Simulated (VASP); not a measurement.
# Si4C (P-62m) in VASP: single point with PBE

Aim: the single point of Si4C with PBE.

Program: VASP 6.6.1. These are calculated values, not measurements. Logs are shortened: lines on timing, memory, paths and dates and some standing lists are left out, and cuts for length are marked.

### Step 1. The cell of the first run

The structure is hexagonal, space group P-62m (No. 189). Conventional cell: a = 4.892 Å, b = 4.892 Å, c = 4.616 Å, α = 90.00°, β = 90.00°, γ = 120.00°. Si (site symmetry -62m) has 2 C at 2.31 Å and 6 Si at 2.95 Å within 3.1 Å. Si (site symmetry m2m) has 1 C at 1.83 Å within 2.4 Å. Within 2.4 Å of C (site symmetry -62m) lie 5 Si at 1.83 to 2.31 Å.

The cell was generated, and may not be a known phase.

### Step 2. Single point, PBE

INCAR reads:

```
SYSTEM = Si4C
PREC = Accurate ; ENCUT = 600
EDIFF = 1E-6 ; ISMEAR = 0
SIGMA = 0.2 ; LREAL = .False.
LASPH = .True. ; NELM = 120
ALGO = Normal ; ISIF = 2
LWAVE = .False. ; LCHARG = .True.
GGA = PE ; LELF = .True.
LVHAR = .True. ; NBANDS = 18
GGA_COMPAT = .False.
```

KPOINTS reads:

```
Automatic mesh
0
Gamma
  4 4 3
  0 0 0
```

POSCAR reads:

```
Si4C
1.0
    4.8915804527      0.0000000000      0.0000000000
   -2.4457902263      4.2362329367      0.0000000000
    0.0000000000      0.0000000000      4.6160629565
Si C
4 1
Direct
    0.0000000000      0.0000000000      0.0000000000
    0.3742931879      0.0000000000      0.5000000000
    0.0000000000      0.3742931879      0.5000000000
    0.6257068121      0.6257068121      0.5000000000
    0.0000000000      0.0000000000      0.5000000000
```

Potentials or basis: VASP PAW PBE potentials, release 64 (Si, C).

Launch:

```
cat potpaw_PBE.64/Si/POTCAR potpaw_PBE.64/C/POTCAR > POTCAR
mpirun -np 1 vasp_std > vasp.out
```

OUTCAR:

```text
SYSTEM = Si4C
   PREC = Accurate
   ENCUT = 600
   EDIFF = 1E-6
   ISMEAR = 0
   LREAL = .False.
   LASPH = .True.
   NELM = 120
   ISIF = 2
   GGA = PE

 ion  position               nearest neighbor table
   1  0.000  0.000  0.000-   5 2.31   5 2.31   3 2.95   3 2.95   2 2.95   2 2.95   4 2.95   4 2.95

   2  0.374  0.000  0.500-   5 1.83   4 2.67   4 2.67   3 2.67   3 2.67   1 2.95   1 2.95
   3  0.000  0.374  0.500-   5 1.83   4 2.67   2 2.67   4 2.67   2 2.67   1 2.95   1 2.95
   4  0.626  0.626  0.500-   5 1.83   2 2.67   3 2.67   2 2.67   3 2.67   1 2.95   1 2.95
   5  0.000  0.000  0.500-   3 1.83   2 1.83   4 1.83   1 2.31   1 2.31

  LATTYP: Found a hexagonal cell.
 ALAT       =     4.8915804527
 C/A-ratio  =     0.9436751580

  Lattice vectors:

 A1 = (   4.8915804527,   0.0000000000,   0.0000000000)
 A2 = (  -2.4457902263,   4.2362329367,   0.0000000000)
 A3 = (   0.0000000000,   0.0000000000,   4.6160629565)

Analysis of symmetry for initial positions (statically):
=====================================================================
 Subroutine PRICEL returns:
 Original cell was already a primitive cell.

 Routine SETGRP: Setting up the symmetry group for a
 hexagonal supercell.

 Subroutine GETGRP returns: Found 12 space group operations
 (whereof 12 operations were pure point group operations)
 out of a pool of 24 trial point group operations.

The static configuration has the point symmetry D_3h.

Analysis of symmetry for dynamics (positions and initial velocities):
=====================================================================
 Subroutine PRICEL returns:
 Original cell was already a primitive cell.

 Routine SETGRP: Setting up the symmetry group for a
 hexagonal supercell.

 Subroutine GETGRP returns: Found 12 space group operations
 (whereof 12 operations were pure point group operations)
 out of a pool of 24 trial point group operations.

The dynamic configuration has the point symmetry D_3h.

 Subroutine INISYM returns: Found 12 space group operations
 (whereof 12 operations are pure point group operations),
 and found     1 'primitive' translations

----------------------------------------------------------------------------------------

                                     Primitive cell

  volume of cell :      95.6535

  direct lattice vectors                    reciprocal lattice vectors
     4.891580453  0.000000000  0.000000000     0.204432905  0.118029392  0.000000000
    -2.445790226  4.236232937  0.000000000     0.000000000  0.236058785  0.000000000
     0.000000000  0.000000000  4.616062957     0.000000000  0.000000000  0.216634827

  length of vectors
     4.891580453  4.891580453  4.616062957     0.236058785  0.236058785  0.216634827

  position of ions in fractional coordinates (direct lattice)
     0.000000000  0.000000000  0.000000000
     0.374293188  0.000000000  0.500000000
     0.000000000  0.374293188  0.500000000
     0.625706812  0.625706812  0.500000000
     0.000000000  0.000000000  0.500000000

  ion indices of the primitive-cell ions
   primitive index   ion index
                 1           1
                 2           2
                 3           3
                 4           4
                 5           5

----------------------------------------------------------------------------------------

 KPOINTS: Automatic mesh

Automatic generation of k-mesh.
 Grid dimensions read from file:
 generate k-points for:    4    4    3

 Generating k-lattice:

  Cartesian coordinates                     Fractional coordinates (reciprocal lattice)
     0.051108226  0.029507348  0.000000000     0.250000000  0.000000000  0.000000000
     0.000000000  0.059014696  0.000000000     0.000000000  0.250000000  0.000000000
     0.000000000  0.000000000  0.072211609     0.000000000  0.000000000  0.333333333

  Length of vectors
     0.059014696  0.059014696  0.072211609

  Shift w.r.t. Gamma in fractional coordinates (k-lattice)
     0.000000000  0.000000000  0.000000000

 Subroutine IBZKPT returns following result:
 ===========================================

 Found      8 irreducible k-points:

 Following reciprocal coordinates:
            Coordinates               Weight
  0.000000  0.000000  0.000000      1.000000
  0.250000  0.000000  0.000000      6.000000
  0.500000  0.000000  0.000000      3.000000
  0.250000  0.250000  0.000000      6.000000
  0.000000  0.000000  0.333333      2.000000
  0.250000  0.000000  0.333333     12.000000
  0.500000  0.000000  0.333333      6.000000
  0.250000  0.250000  0.333333     12.000000
   k-points           NKPTS =      8   k-points in BZ     NKDIM =      8   number of bands    NBANDS=     18
   number of dos      NEDOS =    301   number of ions     NIONS =      5
   total plane-waves  NPLWV =  64000
   dimension x,y,z NGX =    40 NGY =   40 NGZ =   40
   dimension x,y,z NGXF=    80 NGYF=   80 NGZF=   80
   ions per type =               4   1
   NGX,Y,Z   is equivalent  to a cutoff of  13.59, 13.59, 14.41 a.u.
   NGXF,Y,Z  is equivalent  to a cutoff of  27.19, 27.19, 28.81 a.u.
 SYSTEM =  Si4C
   PREC   = accura    normal or accurate (medium, high low for compatibility)
   ISTART =      0    job   : 0-new  1-cont  2-samecut
   ICHARG =      2    charge: 1-file 2-atom 10-const
   ISPIN  =      1    spin polarized calculation?
   LNONCOLLINEAR =      F non collinear calculations
   LSORBIT =      F    spin-orbit coupling
   LASPH  =      T    aspherical Exc in radial PAW
   ENCUT  =  600.0 eV  44.10 Ry    6.64 a.u.   9.77  9.77  9.22*2*pi/ulx,y,z
   NELM   =    120;   NELMIN=  2; NELMDL= -5     # of ELM steps
   EDIFF  = 0.1E-05   stopping-criterion for ELM
   LREAL  =      F    real-space projection
   EDIFFG = 0.1E-04   stopping-criterion for IOM
   NSW    =      0    number of steps for IOM
   IBRION =     -1    ionic relax: 0-MD 1-quasi-New 2-CG
   NFREE  =      0    steps in history (QN), initial steepest desc. (CG)
   ISIF   =      2    stress and relaxation
   ISYM   =      2    0-nonsym 1-usesym 2-fastsym
   POTIM  = 0.5000    time-step for ionic-motion
   TEBEG  =    0.0;   TEEND  =   0.0 temperature during run
   PSTRESS=    0.0 pullay stress
   NELECT =      20.0000    total number of electrons
   NUPDOWN=      -1.0000    fix difference up-down
   EMIN   =  10.00;   EMAX   =-10.00  energy-range for DOS
   EFERMI =   0.00;   METHOD = LEGACY
   ISMEAR =     0;   SIGMA  =   0.20  broadening in eV -4-tet -1-fermi 0-gaus
   EFERMI_NEDOS =   21; number of points for ismear=-14 and -15
   IALGO  =     38    algorithm
   IMIX   =      4    mixing-type and parameters
     AMIX     =   0.40;   BMIX     =  1.00
     AMIX_MAG =   1.60;   BMIX_MAG =  1.00
  volume/ion in A,a.u.               =      19.13       129.10
  Fermi-wavevector in a.u.,A,eV,Ry     =   0.971668  1.836186 12.845788  0.944139
  Thomas-Fermi vector in A             =   2.101904
   LORBIT       =      0    0 simple, 1 ext, 2 COOP (PROOUT), +10 PAW based schemes
   GGA     = PE    functional components
   LHFCALC =     F    Hartree Fock is set to
   AEXX    =    0.0000 exact exchange contribution
   IVDW    =     0    specifies the selected vdW correction
   LEPSILON=     F    determine dielectric tensor
   LRPA    =     F    only Hartree local field effects (RPA)
 non-spin polarized calculation
 Gauss-broadening in eV      SIGMA  =   0.20
  energy-cutoff  :      600.00
  volume of cell :       95.65
 maximum number of plane-waves:      3211
 NGX is ok and might be reduce to    40

 number of electron      20.0000000 magnetization

 Free energy of the ion-electron system (eV)
  ---------------------------------------------------
  ext. energy  EPLUGINS =         0.00000000
  ---------------------------------------------------
  free energy    TOTEN  =       -25.40759370 eV

  energy without entropy =      -25.36189994  energy(sigma->0) =      -25.38474682

 E-fermi :   5.0565     XC(G=0):  -9.2932

 val. band max:        5.0415593622   @ k =   0.2500   0.0000   0.3333
 cond. band min:       5.2347605362   @ k =   0.5000   0.0000   0.0000
 fundamental gap:      0.1932011740
 Fermi energy:         5.0565294614

 k-point     1 :       0.0000    0.0000    0.0000
  band No.  band energies     occupation
      1      -9.1968      2.00000
      2      -2.4288      2.00000
      3      -1.9028      2.00000
      4      -1.9028      2.00000
      5      -0.7230      2.00000
      6      -0.1032      2.00000
[... 10 lines left out ...]
     17      10.8828      0.00000
     18      11.1126      0.00000

 k-point     2 :       0.2500    0.0000    0.0000
  band No.  band energies     occupation
      1      -8.9459      2.00000
      2      -4.1105      2.00000
      3      -2.3275      2.00000
      4      -1.0225      2.00000
      5      -0.5280      2.00000
      6       0.0386      2.00000
[... 10 lines left out ...]
     17      11.0392      0.00000
     18      11.1525      0.00000

 k-point     3 :       0.5000    0.0000    0.0000
  band No.  band energies     occupation
      1      -8.6243      2.00000
      2      -5.0526      2.00000
      3      -2.6504      2.00000
      4      -1.4695      2.00000
      5      -0.2957      2.00000
      6       0.2020      2.00000
[... 10 lines left out ...]
     17      10.3386      0.00000
     18      11.7552      0.00000

 k-point     4 :       0.2500    0.2500    0.0000
  band No.  band energies     occupation
      1      -8.6332      2.00000
      2      -4.6905      2.00000
      3      -3.7403      2.00000
      4      -0.2999      2.00000
      5       0.1709      2.00000
      6       0.6546      2.00000
[... 10 lines left out ...]
     17      11.2660      0.00000
     18      11.5052      0.00000

 k-point     5 :       0.0000    0.0000    0.3333
  band No.  band energies     occupation
      1      -9.0022      2.00000
      2      -3.1543      2.00000
      3      -2.3221      2.00000
      4      -1.7637      2.00000
      5      -1.7637      2.00000
      6       1.6638      2.00000
[... 10 lines left out ...]
     17      10.3074      0.00000
     18      10.5296      0.00000

 k-point     6 :       0.2500    0.0000    0.3333
  band No.  band energies     occupation
      1      -8.7498      2.00000
      2      -3.9723      2.00000
      3      -2.9676      2.00000
      4      -2.1824      2.00000
      5      -0.9041      2.00000
      6       0.8700      2.00000
[... 10 lines left out ...]
     17      10.0335      0.00000
     18      11.6155      0.00000

 k-point     7 :       0.5000    0.0000    0.3333
  band No.  band energies     occupation
      1      -8.4254      2.00000
      2      -4.9089      2.00000
      3      -2.7488      2.00000
      4      -2.5027      2.00000
      5      -1.3550      2.00000
      6       1.9854      2.00000
[... 10 lines left out ...]
     17      10.0846      0.00000
     18      11.1333      0.00000

 k-point     8 :       0.2500    0.2500    0.3333
  band No.  band energies     occupation
      1      -8.4346      2.00000
      2      -4.5475      2.00000
      3      -3.5965      2.00000
      4      -2.7520      2.00000
      5       0.7498      2.00000
      6       0.9435      2.00000
[... 10 lines left out ...]
     17      10.0698      0.00000
     18      11.3626      0.00000

------------------------ aborting loop because EDIFF is reached ----------------------------------------

  FORCE on cell =-STRESS in cart. coord.  units (eV):
  Direction    XX          YY          ZZ          XY          YZ          ZX
  --------------------------------------------------------------------------------------
  -------------------------------------------------------------------------------------
  Total        0.0954926      0.0954926     -0.0599266      0.0000000     -0.0000000      0.0000000
  in kB        1.5994835      1.5994835     -1.0037594      0.0000000     -0.0000000      0.0000000
  external PRESSURE =       0.7317359 kB  Pullay stress =       0.0000000 kB

 VOLUME and BASIS-vectors are now :
 -----------------------------------------------------------------------------
  energy-cutoff  :      600.00
  volume of cell :       95.65
      direct lattice vectors                 reciprocal lattice vectors
     4.891580453  0.000000000  0.000000000     0.204432905  0.118029392  0.000000000
    -2.445790226  4.236232937  0.000000000     0.000000000  0.236058785  0.000000000
     0.000000000  0.000000000  4.616062957     0.000000000  0.000000000  0.216634827

 POSITION                                       TOTAL-FORCE (eV/Angst)
 -----------------------------------------------------------------------------------
      0.00000      0.00000      0.00000        -0.000000      0.000000      0.000000
      1.83089      0.00000      2.30803         0.018612      0.000000      0.000000
     -0.91544      1.58559      2.30803        -0.009306      0.016119     -0.000000
      1.53035      2.65064      2.30803        -0.009306     -0.016119      0.000000
      0.00000      0.00000      2.30803         0.000000     -0.000000      0.000000
 -----------------------------------------------------------------------------------
    total drift:                               -0.000000     -0.000000      0.000000

  FREE ENERGIE OF THE ION-ELECTRON SYSTEM (eV)
  ---------------------------------------------------
  free  energy   TOTEN  =       -25.4075936962 eV

  energy  without entropy=      -25.3618999361  energy(sigma->0) =      -25.38474682
```

Wall time 20 s (1 thread of Intel Xeon 8481C, shared host); peak memory 0.23 GiB.

Results:

| Quantity | Value |
| --- | --- |
| Free energy | -25.4076 eV |
| Pressure | 0.1 GPa |
| Largest force | 0.019 eV/Å |
| Band gap on the k mesh | zero (bands 10 and 11 overlap by 1.03 eV) |

Forces on the atoms (eV/Å):
```
Si   0.000  0.000  0.000
Si   0.019  0.000  0.000
Si  -0.009  0.016  0.000
Si  -0.009 -0.016  0.000
C    0.000  0.000  0.000
```

Caveat: the k points lie up to 0.45 Å⁻¹ apart, too coarse for converged energies and pressures of a metal.

The gap in the log of VASP goes by the Fermi energy; the results here count the filled bands.